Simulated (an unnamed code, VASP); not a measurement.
**One calculation of Al2O3, two programs**

File INCAR:

```
SYSTEM = Al2O3
PREC = Accurate ; ENCUT = 600
EDIFF = 1E-6 ; ISMEAR = 0
SIGMA = 0.05 ; LREAL = .False.
LASPH = .True. ; NELM = 120
ALGO = Normal ; ISIF = 2
LWAVE = .False. ; LCHARG = .True.
GGA = PS ; LELF = .True.
LVHAR = .True. ; NBANDS = 20
GGA_COMPAT = .False.
```

The input KPOINTS:

```
Automatic mesh
0
Gamma
  9 9 9
  0 0 0
```

POSCAR

```
Al2O3
1.0
    1.5503745204      0.8951091467      5.4613492854
   -1.5503745204      0.8951091467      5.4613492854
    0.0000000000     -1.7902182934      5.4613492854
Al O
2 3
Direct
    0.8191328198      0.8191328198      0.8191328198
    0.3067220637      0.3067220637      0.3067220637
    0.9717869623      0.9717869623      0.9717869623
    0.4178883852      0.4178883852      0.4178883852
    0.1935353343      0.1935353343      0.1935353343
```

Input for the unnamed code:

```yaml
crystal:
  lattice:
    - [1.5503745204, 0.8951091467, 5.4613492854]
    - [-1.5503745204, 0.8951091467, 5.4613492854]
    - [0.0, -1.7902182934, 5.4613492854]
  atoms:
    - { symbol: Al, position: [0.8191328198, 0.8191328198, 0.8191328198] }
    - { symbol: Al, position: [0.3067220637, 0.3067220637, 0.3067220637] }
    - { symbol: O, position: [0.9717869623, 0.9717869623, 0.9717869623] }
    - { symbol: O, position: [0.4178883852, 0.4178883852, 0.4178883852] }
    - { symbol: O, position: [0.1935353343, 0.1935353343, 0.1935353343] }
basis:
  ecutwfc: 520.0
kpoints:
  mp_grid: { grid: [9, 9, 9] }
hamiltonian:
  xc: pbesol
  pseudopotentials: { kind: paw, paw: { folder: soft_1 } }
scf:
  occupations: { method: gaussian, width: 0.05 }
output:
  forces: true
  stress: true
  eigenvalues: true
```

Alike in both runs: task single point; functional PBEsol; k mesh 9 × 9 × 9; occupations gaussian, width 0.05 eV; no spin polarisation.

|  | VASP | unnamed code |
| --- | --- | --- |
| version | VASP 6.6.1 | unnamed code |
| potentials or method | VASP PAW PBE potentials, release 64 (Al, O), cutoff 600 eV | scalar-relativistic, plane waves, PAW |
| valence electrons in the cell | 24 | 24 |

|  | VASP | unnamed code | unnamed code less VASP |
| --- | --- | --- | --- |
| gap on the k mesh at the Fermi level (eV) | 3.84 | 3.84 | -0.001 |
| least direct gap on the mesh (eV) | 3.84 | 3.84 | -0.001 |
| pressure (GPa) | 0.5 | 0.6 | +0.06 |
| traceless stress, the component that is largest in VASP (GPa) | 10.59 | 10.43 | -0.155 |
| rms of the force components (eV/Å) | 1.029 | 1.025 | -0.0039 |

VASP's potentials were made for PBE, not for PBEsol, and the unnamed code warns of the same on its side. Atom by atom the forces differ by 0.008 eV/Å (rms over components). With one functional, cell and mesh, what is left measures potentials, basis and numerics.

Time and hardware:

- unnamed code: 3.6 s of wall time on 1 thread of an Intel Xeon 6975P-C (Granite Rapids), started by `dft run input.yaml --threads 1 --pin off --max-ram 2048MiB --backend cpu --events-out ev --progress --plain --runs-dir out`.

Each run was timed once on a host shared with other jobs, which can slow it. A time includes anything else that the run computed. The unnamed code was a development build. These times show the scale of the cost.
